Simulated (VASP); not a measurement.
# Sr4Nb5O14 in VASP: single point with PBEsol

Aim: the single point of Sr4Nb5O14 with PBEsol.

Everything below comes from runs of VASP 6.6.1. Logs are shortened: lines on timing, memory, paths and dates and some standing lists are left out, and cuts for length are marked.

**1. The cell of the first run**

The cell holds a slab with vacuum, 23 atoms: a = 4.018 Å, b = 4.018 Å, c = 30.074 Å, α = 90.00°, β = 90.00°, γ = 90.00°.

**2. Single point, PBEsol**

INCAR reads:

```
  PREC = Accurate
  ENCUT = 520
  EDIFF = 1E-6
  ISMEAR = 1
  SIGMA = 0.1
  LREAL = F
  LASPH = T
  NELM = 120
  ALGO = Normal
  ISIF = 2
  LWAVE = F
  LCHARG = F
  LDIPOL = T
  IDIPOL = 3
  DIPOL = 0.5 0.5 0.500
  GGA = PS
  NBANDS = 112
  GGA_COMPAT = F
  NELMDL = -8
```

KPOINTS reads:

```
Automatic mesh
0
Gamma
  10 10 1
```

POSCAR reads:

```
Sr4Nb5O14
1.0
    4.0183836644      0.0000000000      0.0000000000
    0.0000000000      4.0183836644      0.0000000000
    0.0000000000      0.0000000000     30.0735346574
Nb O Sr
5 14 4
Direct
    0.5000000000      0.5000000000      0.2367916649
    0.5000000000      0.5000000000      0.3668381165
    0.5000000000      0.5000000000      0.4999999648
    0.5000000000      0.5000000000      0.6331618606
    0.5000000000      0.5000000000      0.7632084062
    0.0000000000      0.5000000000      0.2353107135
    0.5000000000      0.0000000000      0.2353107135
    0.5000000000      0.5000000000      0.3002775154
    0.0000000000      0.5000000000      0.3671194149
    0.5000000000      0.0000000000      0.3671194149
    0.5000000000      0.5000000000      0.4336917245
    0.0000000000      0.5000000000      0.4999999633
    0.5000000000      0.0000000000      0.4999999633
    0.5000000000      0.5000000000      0.5663081866
    0.0000000000      0.5000000000      0.6328804843
    0.5000000000      0.0000000000      0.6328804843
    0.5000000000      0.5000000000      0.6997225238
    0.0000000000      0.5000000000      0.7646893736
    0.5000000000      0.0000000000      0.7646893736
    0.0000000000      0.0000000000      0.2958069477
    0.0000000000      0.0000000000      0.4324852546
    0.0000000000      0.0000000000      0.5675148464
    0.0000000000      0.0000000000      0.7041930884
```

Potentials or basis: VASP PAW PBE potentials, release 64 (Nb_sv, O, Sr_sv).

Launch:

```console
cat potpaw_PBE.64/Nb_sv/POTCAR potpaw_PBE.64/O/POTCAR potpaw_PBE.64/Sr_sv/POTCAR > POTCAR
mpirun -np 1 vasp_std > vasp.out
```

OUTCAR:

```text
PREC = Accurate
   ENCUT = 520
   EDIFF = 1E-6
   ISMEAR = 1
   LREAL = F
   LASPH = T
   NELM = 120
   ISIF = 2
   GGA = PS
   NELMDL = -8

 ion  position               nearest neighbor table
   1  0.500  0.500  0.237-   8 1.91   7 2.01   6 2.01   7 2.01   6 2.01  20 3.35  20 3.35  20 3.35
                            20 3.35
   2  0.500  0.500  0.367-   8 2.00   9 2.01  10 2.01  10 2.01   9 2.01  11 2.01  21 3.46  21 3.46
                            21 3.46  21 3.46  20 3.55  20 3.55  20 3.55  20 3.55
   3  0.500  0.500  0.500-  14 1.99  11 1.99  13 2.01  12 2.01  13 2.01  12 2.01  21 3.49  21 3.49
                            21 3.49  21 3.49  22 3.49  22 3.49  22 3.49  22 3.49
   4  0.500  0.500  0.633-  17 2.00  16 2.01  15 2.01  16 2.01  15 2.01  14 2.01  22 3.46  22 3.46
                            22 3.46  22 3.46  23 3.55  23 3.55  23 3.55  23 3.55
   5  0.500  0.500  0.763-  17 1.91  18 2.01  19 2.01  19 2.01  18 2.01  23 3.35  23 3.35  23 3.35
                            23 3.35
   6  0.000  0.500  0.235-   1 2.01   1 2.01  20 2.71  20 2.71
   7  0.500  0.000  0.235-   1 2.01   1 2.01  20 2.71  20 2.71
   8  0.500  0.500  0.300-   1 1.91   2 2.00  20 2.84  20 2.84  20 2.84  20 2.84
   9  0.000  0.500  0.367-   2 2.01   2 2.01  21 2.81  21 2.81  20 2.94  20 2.94
  10  0.500  0.000  0.367-   2 2.01   2 2.01  21 2.81  21 2.81  20 2.94  20 2.94
  11  0.500  0.500  0.434-   3 1.99   2 2.01  21 2.84  21 2.84  21 2.84  21 2.84
  12  0.000  0.500  0.500-   3 2.01   3 2.01  21 2.86  21 2.86  22 2.86  22 2.86
  13  0.500  0.000  0.500-   3 2.01   3 2.01  21 2.86  21 2.86  22 2.86  22 2.86
  14  0.500  0.500  0.566-   3 1.99   4 2.01  22 2.84  22 2.84  22 2.84  22 2.84
  15  0.000  0.500  0.633-   4 2.01   4 2.01  22 2.81  22 2.81  23 2.94  23 2.94
  16  0.500  0.000  0.633-   4 2.01   4 2.01  22 2.81  22 2.81  23 2.94  23 2.94
  17  0.500  0.500  0.700-   5 1.91   4 2.00  23 2.84  23 2.84  23 2.84  23 2.84
  18  0.000  0.500  0.765-   5 2.01   5 2.01  23 2.71  23 2.71
  19  0.500  0.000  0.765-   5 2.01   5 2.01  23 2.71  23 2.71
  20  0.000  0.000  0.296-   6 2.71   7 2.71   6 2.71   7 2.71   8 2.84   8 2.84   8 2.84   8 2.84
                             9 2.94  10 2.94  10 2.94   9 2.94   1 3.35   1 3.35   1 3.35   1 3.35
  21  0.000  0.000  0.432-   9 2.81  10 2.81   9 2.81  10 2.81  11 2.84  11 2.84  11 2.84  11 2.84
                            12 2.86  13 2.86  13 2.86  12 2.86   2 3.46   2 3.46   2 3.46   2 3.46
  22  0.000  0.000  0.568-  15 2.81  16 2.81  15 2.81  16 2.81  14 2.84  14 2.84  14 2.84  14 2.84
                            13 2.86  12 2.86  13 2.86  12 2.86   4 3.46   4 3.46   4 3.46   4 3.46
  23  0.000  0.000  0.704-  18 2.71  19 2.71  18 2.71  19 2.71  17 2.84  17 2.84  17 2.84  17 2.84
                            16 2.94  15 2.94  16 2.94  15 2.94   5 3.35   5 3.35   5 3.35   5 3.35

  LATTYP: Found a simple tetragonal cell.
 ALAT       =     4.0183836644
 C/A-ratio  =     7.4839878839

  Lattice vectors:

 A1 = (   4.0183836644,   0.0000000000,   0.0000000000)
 A2 = (   0.0000000000,   4.0183836644,   0.0000000000)
 A3 = (   0.0000000000,   0.0000000000,  30.0735346574)

Analysis of symmetry for initial positions (statically):
=====================================================================
[... 186 lines left out ...]
   LORBIT       =      0    0 simple, 1 ext, 2 COOP (PROOUT), +10 PAW based schemes
   GGA     = PS    functional components
   LHFCALC =     F    Hartree Fock is set to
   AEXX    =    0.0000 exact exchange contribution
   IVDW    =     0    specifies the selected vdW correction
   LEPSILON=     F    determine dielectric tensor
   LRPA    =     F    only Hartree local field effects (RPA)
 non-spin polarized calculation
 Methfessel and Paxton  Order N= 1 SIGMA  =   0.10
  energy-cutoff  :      520.00
  volume of cell :      485.61
 maximum number of plane-waves:     13173
 NGX is ok and might be reduce to    30
   NGX = 15   NGY = 15   NGZ =111

 number of electron     188.9999930 magnetization

 dipolmoment           0.000000      0.000000     -0.000019 electrons x Angstroem

 Free energy of the ion-electron system (eV)
  ---------------------------------------------------
  ext. energy  EPLUGINS =         0.00000000
  ---------------------------------------------------
  free energy    TOTEN  =      -199.35879861 eV

  energy without entropy =     -199.35839517  energy(sigma->0) =     -199.35866413

 E-fermi :   3.8822     XC(G=0):  -7.3563

 val. band max:        3.8561333681   @ k =   0.1000   0.0000   0.0000
 cond. band min:       3.8883693318   @ k =   0.2000   0.1000   0.0000
 fundamental gap:      0.0322359637
 Fermi energy:         3.8821927311

 k-point     1 :       0.0000    0.0000    0.0000
  band No.  band energies     occupation
      1     -52.8062      2.00000
      2     -52.8061      2.00000
      3     -52.7636      2.00000
      4     -52.6216      2.00000
      5     -52.6212      2.00000
      6     -32.4055      2.00000
[... 2278 lines left out ...]
    105       6.5274      0.00000
    106       6.5274      0.00000
 [bands above 106 left out]

------------------------ aborting loop because EDIFF is reached ----------------------------------------

 vacuum level on the upper side and lower side of the slab       (xc-potential included)        -0.236        -0.236

  FORCE on cell =-STRESS in cart. coord.  units (eV):
  Direction    XX          YY          ZZ          XY          YZ          ZX
  --------------------------------------------------------------------------------------
  -------------------------------------------------------------------------------------
  Total       -2.9586913     -2.9586913     -0.1469411      0.0000000      0.0000000      0.0000000
  in kB       -9.7616439     -9.7616439     -0.4848046      0.0000000      0.0000000      0.0000000
  external PRESSURE =      -6.6693641 kB  Pullay stress =       0.0000000 kB

 VOLUME and BASIS-vectors are now :
 -----------------------------------------------------------------------------
  energy-cutoff  :      520.00
  volume of cell :      485.61
      direct lattice vectors                 reciprocal lattice vectors
     4.018383664  0.000000000  0.000000000     0.248856277  0.000000000  0.000000000
     0.000000000  4.018383664  0.000000000     0.000000000  0.248856277  0.000000000
     0.000000000  0.000000000 30.073534657     0.000000000  0.000000000  0.033251828

 POSITION                                       TOTAL-FORCE (eV/Angst)
 -----------------------------------------------------------------------------------
      2.00919      2.00919      7.12116         0.000000      0.000000     -0.003649
      2.00919      2.00919     11.03212         0.000000      0.000000     -0.014959
      2.00919      2.00919     15.03677         0.000000     -0.000000      0.000000
      2.00919      2.00919     19.04142         0.000000     -0.000000      0.014959
      2.00919      2.00919     22.95237        -0.000000      0.000000      0.003649
      0.00000      2.00919      7.07662         0.000000     -0.000000     -0.017497
[... 15 lines left out ...]
      0.00000      0.00000     17.06718        -0.000000     -0.000000     -0.003943
      0.00000      0.00000     21.17758        -0.000000      0.000000     -0.023598
 -----------------------------------------------------------------------------------
    total drift:                                0.000000      0.000000      0.000203

  FREE ENERGIE OF THE ION-ELECTRON SYSTEM (eV)
  ---------------------------------------------------
  free  energy   TOTEN  =      -199.3587986068 eV

  energy  without entropy=     -199.3583951709  energy(sigma->0) =     -199.35866413

 vacuum level on the upper side and lower side of the slab         5.826         5.826
```

Wall time 2.2 h (1 thread of Intel Xeon 8259CL, shared host); peak memory 1 GiB.

Results:

- Free energy: -199.3588 eV
- Largest force: 0.024 eV/Å
- Band gap on the k mesh: zero (an odd number of electrons rules out a gap without spin polarisation)

Forces on the atoms (eV/Å):
```
Nb   0.000  0.000 -0.004
Nb   0.000  0.000 -0.015
Nb   0.000  0.000  0.000
Nb   0.000  0.000  0.015
Nb   0.000  0.000  0.004
O    0.000  0.000 -0.017
O    0.000  0.000 -0.017
O    0.000  0.000  0.020
O    0.000  0.000 -0.002
O    0.000  0.000 -0.002
O    0.000  0.000  0.000
O    0.000  0.000  0.000
O    0.000  0.000  0.000
O    0.000  0.000  0.000
O    0.000  0.000  0.002
O    0.000  0.000  0.002
O    0.000  0.000 -0.020
O    0.000  0.000  0.017
O    0.000  0.000  0.017
Sr   0.000  0.000  0.024
Sr   0.000  0.000  0.004
Sr   0.000  0.000 -0.004
Sr   0.000  0.000 -0.024
```

Caveat: the PAW data sets were made with another functional, which shifts forces and pressure a little; an odd number of electrons without spin polarisation forces a metal; a magnetic or distorted state may lie lower.
